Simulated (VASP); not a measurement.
Write the native input for VASP 6.6.1 that does the following.

```yaml
Task: single point
Functional: r2SCAN
Potentials_or_basis: VASP PAW PBE potentials, release 64 (Hf_pv, S)
Cutoff: 550 eV
k_mesh: 12 × 12 × 4
Occupations: fermi-dirac, width 0.02 eV
Spin: non-collinear spin, zero start, spin-orbit coupling
Starting_moments: "[[0.0, 0.0, 0.0], [0.0, 0.0, 0.0], [0.0, 0.0, 0.0]] μB"
Dipole_correction: no
Further_INCAR_settings: ALGO = Normal; EDIFF = 1e-06; NBANDS = 35
```

Crystal: HfS2.

```
Hf S
1.0
     3.73920    0.00000    0.00000
    -1.86960    3.23825    0.00000
     0.00000    0.00000    5.79018
Hf S
1 2
Direct
  0.00000 0.00000 0.00000
  0.33333 0.66667 0.23974
  0.66667 0.33333 0.76026
```

This cell differs from its parent crystal: epitaxial xy strain +3.0%.

One way to write it, as run:

POSCAR

```
HfS2
1.0
    3.7392048372      0.0000000000      0.0000000000
   -1.8696024186      3.2382463790      0.0000000000
    0.0000000000      0.0000000000      5.7901827784
Hf S
1 2
Direct
    0.0000000000      0.0000000000      0.0000000000
    0.3333333333      0.6666666667      0.2397385716
    0.6666666667      0.3333333333      0.7602614284
```

INCAR.step1

```
  PREC = Accurate
  ENCUT = 550
  ISMEAR = -1
  SIGMA = 0.02
  LREAL = F
  LASPH = T
  NELM = 200
  MAGMOM = 0 0 0 0 0 0 0 0 0
  LSORBIT = T
  GGA_COMPAT = F
  LMAXMIX = 4
  NBANDS = 35
  GGA = PE
  ALGO = Normal
  EDIFF = 1E-5
  LWAVE = T
  LCHARG = F
```

INCAR.step2

```
  PREC = Accurate
  ENCUT = 550
  EDIFF = 1E-6
  ISMEAR = -1
  SIGMA = 0.02
  LREAL = F
  LASPH = T
  NELM = 200
  ALGO = Normal
  ISIF = 2
  LWAVE = F
  LCHARG = F
  MAGMOM = 0 0 0 0 0 0 0 0 0
  LORBIT = 11
  LSORBIT = T
  GGA_COMPAT = F
  LORBMOM = T
  LMAXMIX = 4
  METAGGA = R2SCAN
  LMIXTAU = T
  NBANDS = 35
  ISTART = 1
```

KPOINTS

```
Automatic mesh
0
Gamma
  12 12 4
```

Potentials or basis: VASP PAW PBE potentials, release 64 (Hf_pv, S).

The run is started by

```bash
$ cat potpaw_PBE.64/Hf_pv/POTCAR potpaw_PBE.64/S/POTCAR > POTCAR
$ cp INCAR.step1 INCAR
$ mpirun -np 1 vasp_ncl > vasp.out
$ cp INCAR.step2 INCAR
$ mpirun -np 1 vasp_ncl > vasp.out
```

Results of the run:

```
Pressure                                              : -3.0 GPa
Largest force                                         : 0.114 eV/Å
Net moment                                            : 0.00 μB per cell
Valence electrons inside the program's atomic spheres : Hf 8.21; S 3.78
```

Caveat: the cell differs from its parent crystal (epitaxial xy strain +3.0%); the stress differs along the axes, from -5 to 0 GPa; the PAW data sets were made with another functional, which shifts forces and pressure a little.

Run time: 52 min on 1 thread of Oxide Virtual Turin-like Processor (shared host), peak memory 0.58 GiB.
